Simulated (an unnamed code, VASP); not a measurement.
# Mg2Ga2O3 in VASP and in the unnamed code

```
Mg Ga O
1.0
     3.26323   -4.61490    0.00000
     3.26323    4.61490    0.00000
     0.00000    0.00000    3.26323
Mg Ga O
2 2 3
Cartesian
  3.2632 -2.3074 1.6316
  3.2632 2.3074 1.6316
  4.8948 0.0000 0.0000
  1.6316 0.0000 0.0000
  1.6316 2.3074 0.0000
  1.6316 -2.3074 0.0000
  3.2632 0.0000 1.6316
```

Change from the starting cell: elements ordered on the sites of the KF type, Mg/Ga on K and O/vacancy on F (Cmmm, No. 65).

Alike in both runs: task relaxation of cell and atoms; functional PBE; k mesh 2 × 2 × 4; occupations gaussian, width 0.15 eV; no spin polarisation.

|  | VASP | unnamed code |
| --- | --- | --- |
| version | VASP 6.6.1 | unnamed code |
| potentials or method | VASP PAW PBE potentials, release 64 (Mg, Ga_d, O) | scalar-relativistic, plane waves, PAW |
| plane-wave cutoff (eV) | 600 | 420 |
| valence electrons in the cell | 48 | 64 |

VASP gave:

| Property | Result |
| --- | --- |
| gap on the k mesh at the Fermi level, each at its own relaxed structure (eV) | none |
| relaxed volume (Å³/atom) | 12.07 |
| relaxed length of the cell vector where the two differ most in proportion (Å) | 2.937 |

Task: What did the unnamed code give for the same quantities?

Result: gap on the k mesh at the Fermi level, each at its own relaxed structure (eV): none; relaxed volume (Å³/atom): 12.10; relaxed length of the cell vector where the two differ most in proportion (Å): 2.945.

A gap of «none» marks a metal or a gap that the smearing closes. VASP's potentials hold 48 valence electrons a cell and the unnamed code's 64, so a difference there can come from the potentials and not from the codes.

The k mesh is coarse, so the values compare programs but aren't converged.

How long it took:

- unnamed code: 10 s of wall time on 1 thread of an Intel Xeon 6975P-C (Granite Rapids), started by `dft run input.yaml --threads 1 --pin off --max-ram 2560MiB --backend cpu --events-out ev --progress --plain --runs-dir out`.

Each run was timed once on a shared host, so it is rough. The unnamed code's time covers its whole relaxation, of 8 steps. The unnamed code was a development build.
